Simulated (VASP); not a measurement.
Cs3CdBr5:

```xyz
18
Lattice="-4.8165 4.8165 7.9905 4.8165 -4.8165 7.9905 4.8165 4.8165 -7.9905" Properties=species:S:1:pos:R:3 pbc="T T T"
Cs    6.3248    1.5084    0.0000
Cs   -1.5084    3.3081    7.9905
Cs    3.3081    1.5084    7.9905
Cs    1.5084    3.3081    0.0000
Cs    0.0000    0.0000   11.9858
Cs    0.0000    0.0000    3.9953
Cd    4.8165    0.0000    3.9953
Cd    0.0000    4.8165    3.9953
Br    1.4580    6.2744    2.4130
Br    3.3585   -1.4580   10.4035
Br    3.3585    1.4580    2.4130
Br    1.4580    3.3585   10.4035
Br    3.3585   -1.4580    5.5775
Br    1.4580    6.2744   -2.4130
Br    1.4580    3.3585    5.5775
Br    3.3585    1.4580   -2.4130
Br    0.0000    0.0000    0.0000
Br    0.0000    0.0000    7.9905
```

Base run:

```yaml
Program: VASP 6.6.1
Functional: PBE0
Potentials_or_basis: VASP PAW PBE potentials, release 64 (Cs_sv, Cd, Br)
Cutoff: 520 eV
k_mesh: 2 × 2 × 2
Occupations: gaussian, width 0.01 eV
Spin: no spin polarisation
```

Its results: band gap on the k mesh 5.04 eV (least direct gap 5.06 eV); pressure 0.3 GPa; largest force 0.030 eV/Å.

Q: The run is repeated on the same cell with these changes: functional from PBE0 to HSE06. What comes out?

A: Band gap on the k mesh 4.31 eV (least direct gap 4.32 eV); pressure 0.4 GPa; largest force 0.031 eV/Å.

Caveats: the PAW data sets were made with another functional, which shifts forces and pressure a little; spin-orbit coupling is left out, which moves the levels of the heavy elements.

A k mesh can miss the band edges.

Wall-clock times with 18 atoms in the input: HSE06 single point, 20 min; PBE0 single point, 20 min. They ran on one NVIDIA H100 GPU, with one MPI rank of AMD EPYC 7R13 (Zen 3). Launch command: `mpirun -np 1 vasp_std > vasp.out`. Each time covers all that its run computed. The hosts and some GPUs were shared, so the times are rough.
